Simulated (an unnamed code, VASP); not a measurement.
**Be in VASP and in the unnamed code**

```xyz
2
Lattice="0.0000 2.2207 2.2207 2.2207 0.0000 2.2207 2.2207 2.2207 0.0000" Properties=species:S:1:pos:R:3 pbc="T T T"
Be    0.5552    0.5552    0.5552
Be    3.8863    3.8863    3.8863
```

Alike in both runs: task relaxation of cell and atoms; functional PBEsol; k mesh 12 × 12 × 12; occupations fermi-dirac, width 0.1 eV; no spin polarisation.

```csv
,VASP,unnamed code
version,VASP 6.6.1,unnamed code
potentials or method,"VASP PAW PBE potentials, release 64 (Be), cutoff 600 eV","plane waves (420 eV) with PAW, scalar-relativistic"
valence electrons in the cell,4,4
```

VASP gave:

| Property | Result |
| --- | --- |
| relaxed volume (Å³/atom) | 14.49 |
| relaxed cell length with the largest relative difference (Å) | 3.448 |

Problem. Which values does the unnamed code return?

Solution. Relaxed volume (Å³/atom): 14.48; relaxed cell length with the largest relative difference (Å): 3.447.

VASP's potentials were made for PBE, not for PBEsol, and the unnamed code warns of the same on its side.

Noted on VASP's run: the volume moved by over 15 %.
